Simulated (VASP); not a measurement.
# MgO (P-6m2) in VASP: further runs

Aim: see how the results for MgO move with the level of theory and the settings. Levels: PBE+U, LDA. Tasks: single point.

All numbers are computed with VASP 6.6.1; they aren't measurements. Logs are shortened: lines on timing, memory, paths and dates and some standing lists are left out, and cuts for length are marked.

### Step 1. The cell of the first run

It takes space group P-6m2 (No. 187, hexagonal). Conventional cell: a = 2.938 Å, b = 2.938 Å, c = 2.680 Å, α = 90.00°, β = 90.00°, γ = 120.00°. Mg (site symmetry -6m2) has 6 O at 2.16 Å and 8 Mg at 2.68 to 2.94 Å within 3.0 Å. Within 3.0 Å of O (site symmetry -6m2) lie 6 Mg at 2.16 Å and 8 O at 2.68 to 2.94 Å.

### Step 2. Single point, PBE+U

Input file INCAR:

```
SYSTEM = MgO
ALGO = Normal
EDIFF = 1E-6
ENCUT = 840
GGA = PE
GGA_COMPAT = .FALSE.
ISIF = 2
ISMEAR = 0
LASPH = .TRUE.
LCHARG = .FALSE.
LDAU = .TRUE.
LDAUJ = 0 0
LDAUL = -1 1
LDAUPRINT = 1
LDAUTYPE = 2
LDAUU = 0 6.8
LREAL = .FALSE.
LWAVE = .FALSE.
NBANDS = 15
NELM = 200
PREC = Accurate
SIGMA = 0.01
```

Input file KPOINTS:

```
k-points
0
G
  6 6 6
  0 0 0
```

Input file POSCAR:

```
MgO
1.0
    2.9380209034      0.0000000000      0.0000000000
   -1.4690104517      2.5444007392      0.0000000000
    0.0000000000      0.0000000000      2.6796800000
Mg O
1 1
Direct
    0.0000000000      0.0000000000      0.0000000000
    0.3333333333      0.6666666667      0.5000000000
```

Potentials or basis: VASP PAW PBE potentials, release 64 (Mg_sv, O).

On the command line:

```console
$ cat potpaw_PBE.64/Mg_sv/POTCAR potpaw_PBE.64/O/POTCAR > POTCAR
$ mpirun -np 1 vasp_std > vasp.out
```

OUTCAR:

```text
SYSTEM = MgO
   EDIFF = 1E-6
   ENCUT = 840
   GGA = PE
   ISIF = 2
   ISMEAR = 0
   LASPH = .TRUE.
   LREAL = .FALSE.
   NELM = 200
   PREC = Accurate

 ion  position               nearest neighbor table
   1  0.000  0.000  0.000-
   2  0.333  0.667  0.500-

  LATTYP: Found a hexagonal cell.
 ALAT       =     2.9380209034
 C/A-ratio  =     0.9120697531

  Lattice vectors:

 A1 = (   2.9380209034,   0.0000000000,   0.0000000000)
 A2 = (  -1.4690104517,   2.5444007392,   0.0000000000)
 A3 = (   0.0000000000,   0.0000000000,   2.6796800000)

Analysis of symmetry for initial positions (statically):
=====================================================================
 Subroutine PRICEL returns:
 Original cell was already a primitive cell.

 Routine SETGRP: Setting up the symmetry group for a
 hexagonal supercell.

 Subroutine GETGRP returns: Found 12 space group operations
 (whereof 12 operations were pure point group operations)
 out of a pool of 24 trial point group operations.

The static configuration has the point symmetry D_3h.

Analysis of symmetry for dynamics (positions and initial velocities):
=====================================================================
 Subroutine PRICEL returns:
 Original cell was already a primitive cell.

 Routine SETGRP: Setting up the symmetry group for a
 hexagonal supercell.

 Subroutine GETGRP returns: Found 12 space group operations
 (whereof 12 operations were pure point group operations)
 out of a pool of 24 trial point group operations.

The dynamic configuration has the point symmetry D_3h.

 Subroutine INISYM returns: Found 12 space group operations
 (whereof 12 operations are pure point group operations),
 and found     1 'primitive' translations

----------------------------------------------------------------------------------------

                                     Primitive cell

  volume of cell :      20.0320

  direct lattice vectors                    reciprocal lattice vectors
     2.938020903  0.000000000  0.000000000     0.340365175  0.196509926  0.000000000
    -1.469010452  2.544400739  0.000000000     0.000000000  0.393019851  0.000000000
     0.000000000  0.000000000  2.679680000     0.000000000  0.000000000  0.373178887

  length of vectors
     2.938020903  2.938020903  2.679680000     0.393019851  0.393019851  0.373178887

  position of ions in fractional coordinates (direct lattice)
     0.000000000  0.000000000  0.000000000
     0.333333333  0.666666667  0.500000000

  ion indices of the primitive-cell ions
   primitive index   ion index
                 1           1
[... 89 lines left out ...]
   EFERMI_NEDOS =   21; number of points for ismear=-14 and -15
   IALGO  =     38    algorithm
   IMIX   =      4    mixing-type and parameters
     AMIX     =   0.40;   BMIX     =  1.00
     AMIX_MAG =   1.60;   BMIX_MAG =  1.00
  volume/ion in A,a.u.               =      10.02        67.59
  Fermi-wavevector in a.u.,A,eV,Ry     =   1.518939  2.870379 31.391038  2.307176
  Thomas-Fermi vector in A             =   2.627992
   LORBIT       =      0    0 simple, 1 ext, 2 COOP (PROOUT), +10 PAW based schemes
 LDA+U is selected, type is set to LDAUTYPE =  2
   angular momentum for each species LDAUL =    -1    1
   U (eV)           for each species LDAUU =   0.0  6.8
   J (eV)           for each species LDAUJ =   0.0  0.0
   GGA     = PE    functional components
   LHFCALC =     F    Hartree Fock is set to
   AEXX    =    0.0000 exact exchange contribution
   IVDW    =     0    specifies the selected vdW correction
   LEPSILON=     F    determine dielectric tensor
   LRPA    =     F    only Hartree local field effects (RPA)
 non-spin polarized calculation
 Gauss-broadening in eV      SIGMA  =   0.01
  energy-cutoff  :      840.00
  volume of cell :       20.03
 maximum number of plane-waves:      1135
 NGX is ok and might be reduce to    28

 number of electron      16.0000010 magnetization

 Free energy of the ion-electron system (eV)
  ---------------------------------------------------
  ext. energy  EPLUGINS =         0.00000000
  ---------------------------------------------------
  free energy    TOTEN  =        -6.30002206 eV

  energy without entropy =       -6.30002206  energy(sigma->0) =       -6.30002206

 E-fermi :   2.9080     XC(G=0): -10.9891

 val. band max:        2.7936931936   @ k =   0.3333   0.3333   0.0000
 cond. band min:       6.1472690826   @ k =   0.0000   0.0000   0.0000
 fundamental gap:      3.3535758890
 Fermi energy:         2.9079683061

 k-point     1 :       0.0000    0.0000    0.0000
  band No.  band energies     occupation
      1     -70.3657      2.00000
      2     -37.1060      2.00000
      3     -37.1060      2.00000
      4     -37.0460      2.00000
      5     -14.1292      2.00000
      6       2.2304      2.00000
      7       2.2304      2.00000
      8       2.4083      2.00000
      9       6.1473      0.00000
     10      14.9519      0.00000
     11      18.6415      0.00000
     12      18.6415      0.00000
     13      22.9276      0.00000
     14      23.9064      0.00000
[... 401 lines left out ...]
      2     -37.1497      2.00000
      3     -37.1422      2.00000
      4     -37.1062      2.00000
      5     -12.4956      2.00000
      6      -1.2843      2.00000
      7       0.2443      2.00000
      8       2.1782      2.00000
      9       9.6676      0.00000
     10      14.2406      0.00000
     11      17.6372      0.00000
     12      17.6582      0.00000
     13      18.6644      0.00000
     14      24.3300      0.00000
     15      24.6379      0.00000

 [... further k-points ...]

------------------------ aborting loop because EDIFF is reached ----------------------------------------

  FORCE on cell =-STRESS in cart. coord.  units (eV):
  Direction    XX          YY          ZZ          XY          YZ          ZX
  --------------------------------------------------------------------------------------
  -------------------------------------------------------------------------------------
  Total       -0.3575249     -0.3575249     -0.4541218      0.0000000      0.0000000      0.0000000
  in kB      -28.5952250    -28.5952250    -36.3211507      0.0000000      0.0000000      0.0000000
  external PRESSURE =     -31.1705336 kB  Pullay stress =       0.0000000 kB

 VOLUME and BASIS-vectors are now :
 -----------------------------------------------------------------------------
  energy-cutoff  :      840.00
  volume of cell :       20.03
      direct lattice vectors                 reciprocal lattice vectors
     2.938020903  0.000000000  0.000000000     0.340365175  0.196509926  0.000000000
    -1.469010452  2.544400739  0.000000000     0.000000000  0.393019851  0.000000000
     0.000000000  0.000000000  2.679680000     0.000000000  0.000000000  0.373178887

 POSITION                                       TOTAL-FORCE (eV/Angst)
 -----------------------------------------------------------------------------------
      0.00000      0.00000      0.00000         0.000000     -0.000000      0.000000
     -0.00000      1.69627      1.33984        -0.000000      0.000000      0.000000
 -----------------------------------------------------------------------------------
    total drift:                                0.000000     -0.000000     -0.000000

  FREE ENERGIE OF THE ION-ELECTRON SYSTEM (eV)
  ---------------------------------------------------
  free  energy   TOTEN  =        -6.3000220575 eV

  energy  without entropy=       -6.3000220575  energy(sigma->0) =       -6.30002206
```

OSZICAR:

```text
N       E                     dE             d eps       ncg     rms          rms(c)
DAV:   1     0.164559698461E+03    0.16456E+03   -0.13638E+04   840   0.177E+03
DAV:   2    -0.195682880355E+01   -0.16652E+03   -0.15712E+03  1043   0.424E+02
DAV:   3    -0.773429937602E+01   -0.57775E+01   -0.57503E+01  1055   0.779E+01
DAV:   4    -0.782326573527E+01   -0.88966E-01   -0.88948E-01   987   0.947E+00
DAV:   5    -0.782518921894E+01   -0.19235E-02   -0.19235E-02  1079   0.112E+00    0.873E+00
DAV:   6    -0.632805140606E+01    0.14971E+01   -0.22589E+00   854   0.146E+01    0.286E+00
DAV:   7    -0.631256988801E+01    0.15482E-01   -0.12576E-01  1001   0.315E+00    0.171E+00
DAV:   8    -0.630032178039E+01    0.12248E-01   -0.33954E-02  1072   0.200E+00    0.313E-01
DAV:   9    -0.629987520752E+01    0.44657E-03   -0.41500E-03   966   0.579E-01    0.133E-01
DAV:  10    -0.630001382735E+01   -0.13862E-03   -0.44617E-04   917   0.257E-01    0.317E-02
DAV:  11    -0.630002141530E+01   -0.75880E-05   -0.15270E-05  1078   0.482E-02    0.417E-03
DAV:  12    -0.630002205750E+01   -0.64220E-06   -0.26174E-06   915   0.186E-02
   1 F= -.63000221E+01 E0= -.63000221E+01  d E =-.101006E-60
```

stdout:

```text
POSCAR found type information on POSCAR MgO
 POSCAR found :  2 types and       2 ions
 scaLAPACK will be used
 LDA part: xc-table for (Slater+PW92), standard interpolation
 POSCAR, INCAR and KPOINTS ok, starting setup
 FFT: planning ... GRIDC
 FFT: planning ... GRID_SOFT
 FFT: planning ... GRID
 WAVECAR not read
 entering main loop
```

Run time: 18 s. Hardware: 1 thread of AMD EPYC 7R43 (Zen 3), shared host; peak memory 0.12 GiB.

Results:

- Free energy: -6.3000 eV
- Pressure: -3.1 GPa
- Band gap on the k mesh: 3.35 eV (least direct gap 3.74 eV)

Caveat: the cell stands under tension. A k mesh can miss the band edges.

[end of part 1 of 2]
